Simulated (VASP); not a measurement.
Wanted: the native input for a VASP 6.6.1 run.

```
Task                   : electric field gradients
Functional             : PBE
Potentials or basis    : VASP PAW PBE potentials, release 64 (Mg, Se)
Cutoff                 : 520 eV
k mesh                 : 7 × 7 × 4
Occupations            : fermi-dirac, width 0.01 eV
Spin                   : no spin polarisation
Dipole correction      : no
Further INCAR settings : ALGO = Normal; EDIFF = 1e-08; NBANDS = 16
```

The structure of MgSe lies in POSCAR:

```
MgSe
1.0
    4.1370378691      0.0000000000      0.0000000000
   -2.0685189345      3.5827798910      0.0000000000
    0.0000000000      0.0000000000      6.8167178300
Mg Se
2 2
Direct
    0.6666666667      0.3333333333      0.4983122400
    0.3333333333      0.6666666667      0.9983122400
    0.6666666667      0.3333333333      0.8766877600
    0.3333333333      0.6666666667      0.3766877600
```

This cell differs from its parent crystal: equal xx and yy strain of -2 %.

The input as run:

INCAR

```
SYSTEM = MgSe
PREC     = Accurate       ! precision mode
ENCUT    = 520            ! plane-wave cutoff, eV
EDIFF    = 1E-8           ! SCF threshold, eV
ISMEAR   = -1             ! smearing method
SIGMA    = 0.01           ! smearing width, eV
LREAL    = .FALSE.        ! projectors in reciprocal space
LASPH    = .TRUE.         ! aspherical terms in the spheres
NELM     = 120            ! most SCF steps
ALGO     = Normal         ! electronic algorithm
ISIF     = 2              ! what is computed and relaxed
LWAVE    = .FALSE.        ! write WAVECAR
LCHARG   = .FALSE.        ! write CHGCAR
GGA      = PE             ! functional
LEFG     = .TRUE.       
NBANDS   = 16             ! bands
GGA_COMPAT= .FALSE.
```

KPOINTS

```
regular mesh
0
G
  7 7 4
  0 0 0
```

Potentials or basis: VASP PAW PBE potentials, release 64 (Mg, Se).

The run is started by

```bash
$ cat potpaw_PBE.64/Mg/POTCAR potpaw_PBE.64/Se/POTCAR > POTCAR
$ mpirun -np 1 vasp_std > vasp.out
```

It gave:

The pressure is 3.3 GPa, the largest force is 0.145 eV/Å and the band gap on the k mesh is 2.87 eV. The largest electric field gradient by atom is Mg +3.1; Se +9.6 V/Å².

Caveat: the cell differs from its parent crystal (equal xx and yy strain of -2 %); the cell stands under pressure; without QUAD_EFG the Cq values of the log hold for a quadrupole moment of 1 mb, not for the nuclei.

Wall time 72 s on 1 thread of Intel Xeon 8259CL, with other jobs on the host, peak memory 0.24 GiB.
